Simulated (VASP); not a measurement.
A run of VASP 6.6.1 is set up as follows.

INCAR

```
SYSTEM = B3As4
ALGO = Normal
EDIFF = 1E-6
ENCUT = 500
GGA = PE
GGA_COMPAT = .False.
ISIF = 2
ISMEAR = 0
LASPH = .True.
LCHARG = .True.
LELF = .True.
LREAL = .False.
LVHAR = .True.
LWAVE = .False.
NBANDS = 24
NELM = 120
PREC = Accurate
SIGMA = 0.2
```

Contents of KPOINTS:

```
k-points
0
Gamma
  3 3 3
  0 0 0
```

POSCAR

```
B3As4
1.0
    5.1529005978      0.0000000000      0.0000000000
   -2.5764502989      4.4625428208      0.0000000000
    0.0000000000      0.0000000000      5.4269049920
B As
3 4
Direct
    0.8853652593      0.1146347407      0.7597326171
    0.8853652593      0.7707305085      0.7597326171
    0.2292694915      0.1146347407      0.7597326171
    0.1665082065      0.8334917935      0.4197050487
    0.1665082065      0.3330164031      0.4197050487
    0.6669835969      0.8334917935      0.4197050487
    0.6666666700      0.3333333300      0.9232310328
```

Potentials or basis: VASP PAW PBE potentials, release 64 (B, As).

Command:

```sh
$ cat potpaw_PBE.64/B/POTCAR potpaw_PBE.64/As/POTCAR > POTCAR
$ mpirun -np 1 vasp_std > vasp.out
```

What does it give for the pressure?

0.4 GPa.

Estimate the largest force.

0.050 eV/Å.

Predict the band gap on the k mesh.

zero (an odd number of electrons rules out a gap without spin polarisation).

Forces in eV/Å, atoms in the order of the input:
```
B    0.012 -0.007  0.028
B    0.000  0.014  0.028
B   -0.012 -0.007  0.028
As   0.030 -0.017 -0.037
As   0.000  0.034 -0.037
As  -0.030 -0.017 -0.037
As   0.000  0.000  0.027
```

Caveat: the k points lie up to 0.47 Å⁻¹ apart, too coarse for converged energies and pressures of a metal; an odd number of electrons without spin polarisation forces a metal; a magnetic or distorted state may lie lower.

The PBE single point behind this (7 atoms in its input) took 18 s of wall time on one MPI rank of Intel Xeon 8481C. The host was shared, so the time is rough.
